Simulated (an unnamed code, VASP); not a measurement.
# One calculation of FeSi, two programs

File INCAR:

```
SYSTEM = FeSi
PREC = Accurate ; ENCUT = 600
EDIFF = 1E-6 ; ISMEAR = 0
SIGMA = 0.05 ; LREAL = .FALSE.
LASPH = .TRUE. ; NELM = 80
ALGO = Normal ; ISIF = 3
LWAVE = .FALSE. ; LCHARG = .FALSE.
GGA = PS ; IBRION = 2
NSW = 80 ; EDIFFG = -0.01
```

File KPOINTS:

```
regular mesh
0
G
  8 8 8
  0 0 0
```

POSCAR

```
FeSi
1.0
    4.5507000000      0.0000000000      0.0000000000
    0.0000000000      4.5507000000      0.0000000000
    0.0000000000      0.0000000000      4.5507000000
Fe Si
4 4
Direct
    0.1365200000      0.1365200000      0.1365200000
    0.3634800000      0.8634800000      0.6365200000
    0.6365200000      0.3634800000      0.8634800000
    0.8634800000      0.6365200000      0.3634800000
    0.8424000000      0.8424000000      0.8424000000
    0.6576000000      0.1576000000      0.3424000000
    0.3424000000      0.6576000000      0.1576000000
    0.1576000000      0.3424000000      0.6576000000
```

Input for the unnamed code:

```yaml
crystal:
  lattice:
    - [4.5507, 0.0, 0.0]
    - [0.0, 4.5507, 0.0]
    - [0.0, 0.0, 4.5507]
  atoms:
    - { symbol: Fe, position: [0.13652, 0.13652, 0.13652] }
    - { symbol: Fe, position: [0.36348, 0.86348, 0.63652] }
    - { symbol: Fe, position: [0.63652, 0.36348, 0.86348] }
    - { symbol: Fe, position: [0.86348, 0.63652, 0.36348] }
    - { symbol: Si, position: [0.8424, 0.8424, 0.8424] }
    - { symbol: Si, position: [0.6576, 0.1576, 0.3424] }
    - { symbol: Si, position: [0.3424, 0.6576, 0.1576] }
    - { symbol: Si, position: [0.1576, 0.3424, 0.6576] }
basis:
  ecutwfc: 420
  ecutrho_ratio: 4
kpoints:
  mp_grid: { grid: [8, 8, 8] }
hamiltonian:
  xc: pbesol
scf:
  occupations: { method: gaussian, width: 0.05 }
output:
  forces: true
  stress: true
  eigenvalues: true
relax:
  f_tol: 0.01
  max_steps: 60
  cell: { stress_tol: 0.04 }
```

Alike in both runs: task relaxation of cell and atoms; functional PBEsol; k mesh 8 × 8 × 8; occupations gaussian, width 0.05 eV; no spin polarisation.

```csv
,VASP,unnamed code
version,VASP 6.6.1,unnamed code
potentials or method,"VASP PAW PBE potentials, release 64 (Fe, Si)","scalar-relativistic, plane waves, PAW"
plane-wave cutoff (eV),600,420
valence electrons in the cell,48,80
```

```tsv
	VASP	unnamed code	unnamed code less VASP
gap on the k mesh at the Fermi level, each at its own relaxed structure (eV)	0.14	0.15	+0.009
relaxed volume (Å³/atom)	10.70	10.67	-0.023
relaxed length of the cell vector where the two differ most in proportion (Å)	4.407	4.404	-0.0031
```

VASP's potentials were made for PBE, not for PBEsol. VASP's potentials hold 48 valence electrons a cell and the unnamed code's 80, so a difference there can come from the potentials and not from the codes.

Cost of the runs:

|  | unnamed code | VASP |
| --- | --- | --- |
| wall time | 123 s | not given |
| run on | 2 threads | 1 core |
| processor | Intel Xeon at 2.5 GHz (Skylake/Cascade Lake) | Intel Xeon 6975P-C (Granite Rapids) |
| launch command | `dft run input.yaml --threads 2 --pin off --max-ram 5120MiB --backend cpu --events-out ev --progress --plain --runs-dir out` | `mpirun -np 1 vasp_std > vasp.out` |

Each time is that of a single run on a host shared with other jobs, which can slow it. The unnamed code's time covers its whole relaxation, of 7 steps. The unnamed code was a development build. These times show the scale of the cost.
